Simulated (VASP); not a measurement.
CdSe:

```
Cd Se
1.0
     4.30000    0.00000    0.00000
    -2.15000    3.72391    0.00000
     0.00000    0.00000    7.02000
Cd Se
2 2
Direct
  0.33333 0.66667 0.00000
  0.66667 0.33333 0.50000
  0.33333 0.66667 0.38500
  0.66667 0.33333 0.88500
```

Base run:

```yaml
Program: VASP 6.6.1
Functional: r2SCAN
Potentials_or_basis: VASP PAW PBE potentials, release 64 (Cd, Se)
Cutoff: 550 eV
k_mesh: 6 × 6 × 4
Occupations: methfessel-paxton, width 0.1 eV
Spin: no spin polarisation
```

Its results: band gap on the k mesh 1.19 eV; pressure 1.8 GPa; largest force 0.287 eV/Å.

Question: The run is repeated on the same cell with these changes: functional from r2SCAN to BLYP; cutoff from 550 eV to 500 eV. What comes out?

Answer: Band gap on the k mesh 0.66 eV; pressure 6.4 GPa; largest force 0.318 eV/Å.

Caveats: the PAW data sets were made with another functional, which shifts forces and pressure a little; the cell stands under pressure (at least some runs); semilocal functionals underestimate gaps, and a narrow one can read as zero (at least some runs).

Wall-clock times with 4 atoms in the input: BLYP single point, 88 s; r2SCAN single point, 4.4 min. They ran on one MPI rank of Intel Xeon 8481C. Launch command: `mpirun -np 1 vasp_std > vasp.out`. Each time covers all that its run computed. The hosts were shared, so the times are rough.
